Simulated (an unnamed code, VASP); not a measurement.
**MgSe: VASP beside the unnamed code**

The input INCAR:

```
SYSTEM = MgSe
ALGO = Normal
EDIFF = 1E-6
ENCUT = 600
GGA = RP
GGA_COMPAT = .False.
ISIF = 2
ISMEAR = -5
LASPH = .True.
LCHARG = .False.
LREAL = .False.
LWAVE = .False.
NBANDS = 11
NELM = 120
PREC = Accurate
SIGMA = 0.1
```

KPOINTS

```
k-points
0
Gamma
  4 4 4
  0 0 0
```

The input POSCAR:

```
MgSe
1.0
    0.0000000000      2.9689276942      2.9689276942
    2.9689276942      0.0000000000      2.9689276942
    2.9689276942      2.9689276942      0.0000000000
Mg Se
1 1
Direct
    0.0000000000      0.0000000000      0.0000000000
    0.2500000000      0.2500000000      0.2500000000
```

Input for the unnamed code:

```yaml
crystal:
  lattice:
    - [0.0, 2.9689276942, 2.9689276942]
    - [2.9689276942, 0.0, 2.9689276942]
    - [2.9689276942, 2.9689276942, 0.0]
  atoms:
    - { symbol: Mg, position: [0.0, 0.0, 0.0] }
    - { symbol: Se, position: [0.25, 0.25, 0.25] }
basis:
  ecutwfc: 420
kpoints:
  mp_grid: { grid: [4, 4, 4] }
hamiltonian:
  xc: rpbe
scf:
  occupations: { method: tetrahedron }
  max_iter: 40
output:
  forces: true
  stress: true
  eigenvalues: true
```

Alike in both runs: task single point; functional RPBE; k mesh 4 × 4 × 4; occupations tetrahedron; no spin polarisation.

|  | VASP | unnamed code |
| --- | --- | --- |
| version | VASP 6.6.1 | unnamed code |
| potentials or method | VASP PAW PBE potentials, release 64 (Mg, Se), cutoff 600 eV | scalar-relativistic, plane waves, PAW |
| valence electrons in the cell | 8 | 26 |

|  | VASP | unnamed code | unnamed code less VASP |
| --- | --- | --- | --- |
| gap on the k mesh at the Fermi level (eV) | 2.86 | 2.87 | +0.013 |
| least direct gap on the mesh (eV) | 2.86 | 2.87 | +0.013 |
| pressure (GPa) | 2.9 | 3.0 | +0.10 |

VASP's potentials were made for PBE, not for RPBE. VASP's potentials hold 8 valence electrons a cell and the unnamed code's 26, so a difference there can come from the potentials and not from the codes. The unnamed code's warnings: band table not solved further, tetrahedron derivatives may miss energy slope.

The k mesh is coarse, so the values compare programs but aren't converged.

How long it took:

|  | VASP | unnamed code |
| --- | --- | --- |
| wall time | not given | 2.4 s |
| run on | 1 core | 1 thread |
| processor | AMD EPYC 7R13 (Zen 3) | not recorded |
| launch command | `mpirun -np 1 vasp_std > vasp.out` | `dft run input.yaml --threads 1 --pin off --max-ram 1331MiB --backend cpu --events-out ev --progress --plain --runs-dir out` |

Each time is that of a single run on a host shared with other jobs, which can slow it. A time includes anything else that the run computed. The unnamed code was a development build. These times show the scale of the cost.
